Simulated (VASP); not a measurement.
Runs of VASP 6.6.1 on W. The structure is that of space group Fm-3m (No. 225), or close to it. The cells are those of the table. 

| task | cell | cutoff (eV) | gap on the mesh (eV) | pressure (GPa) |
| --- | --- | --- | --- | --- |
| single point | a = 2.914, b = 2.914, c = 2.957 Å, angles 59.5, 59.5, 61.0°, 1 atom | 500 | none | -29.1 |
| electric field gradients | a = 2.857, b = 2.857, c = 2.842 Å, angles 60.2, 60.2, 59.7°, 1 atom | 400 | none | -11.2 |
| electric field gradients | a = 2.842, b = 2.842, c = 2.813 Å, angles 60.3, 60.3, 59.3°, 1 atom | 400 | none | -5.5 |
| electric field gradients | a = 2.914, b = 2.914, c = 2.871 Å, angles 60.5, 60.5, 59.0°, 1 atom | 400 | none | (a) |
| electric field gradients | a = 2.857 Å, angles 60.7°, 1 atom | 400 | none | -16.3 |
| electric field gradients | a = 2.828, b = 2.828, c = 2.785 Å, angles 60.5, 60.5, 59.0°, 1 atom | 400 | none | 0.7 |
| electric field gradients | a = 2.828 Å, angles 62.0°, 1 atom | 400 | none | (b) |

Alike in all rows: level LDA; potentials or basis VASP PAW LDA potentials, release 64 (W_sv); no spin polarisation; k mesh 14 × 14 × 14; smearing fermi-dirac 0.05 eV.

Task: Fill in the values left out.

Result: (a) -23.1; (b) -15.8.

Caveats: spin-orbit coupling is left out, which moves the levels of the heavy elements; the cell stands under tension (at least some runs); the stress differs along the axes, from -35 to -26 GPa (at least some runs); the stress differs along the axes, from -7 to -2 GPa (at least some runs); the stress differs along the axes, from -25 to -18 GPa (at least some runs); the stress differs along the axes, from -2 to 6 GPa (at least some runs).

A k mesh can miss the band edges, and the runs leave out spin-orbit coupling on W.

A gap of «none» marks levels without a gap at the run's occupations.

Timing: 7 timed runs behind this took 23 to 46 s of wall time each (median 28 s), on one MPI rank of Intel Xeon (Emerald Rapids) or Intel Xeon 8481C. Among them: LDA single point, 32 s. Launch command: `mpirun -np 1 vasp_std > vasp.out`. The hosts were shared, so the times are rough.
